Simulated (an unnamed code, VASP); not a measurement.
**Two plane-wave programs on Gd**

```
Gd
1.0
     0.00000    2.58510    2.58510
     2.58510    0.00000    2.58510
     2.58510    2.58510    0.00000
Gd
1
Direct
  0.00000 0.00000 0.00000
```

Alike in both runs: task single point; functional r2SCAN; k mesh 16 × 16 × 16; occupations gaussian, width 0.05 eV; no spin polarisation.

|  | VASP | unnamed code |
| --- | --- | --- |
| version | VASP 6.6.1 | unnamed code |
| potentials or method | VASP PAW PBE potentials, release 64 (Gd) | scalar-relativistic, plane waves, PAW |
| plane-wave cutoff (eV) | 800 | 500 |
| valence electrons in the cell | 18 | 18 |

VASP gave:

- gap on the k mesh at the Fermi level (eV): none
- pressure (GPa): -1.8

Problem. Which values does the unnamed code return?

Solution. gap on the k mesh at the Fermi level (eV): none; pressure (GPa): 1.1.

VASP's potentials were made for PBE, not for r2SCAN. A gap of «none» marks a metal or a gap that the smearing closes. With one functional, cell and mesh, what is left measures potentials, basis and numerics. The unnamed code's warnings: look outside group.

Neither program's run includes spin-orbit coupling.

Cost of the runs:

- unnamed code: 49 s of wall time on 2 threads of an Arm Neoverse V1, started by `dft run input.yaml --threads 2 --pin off --max-ram 5120MiB --backend cpu --events-out ev --progress --plain --runs-dir out`.

Each time is that of a single run on a host shared with other jobs, which can slow it. A time includes anything else that the run computed. The unnamed code was a development build.
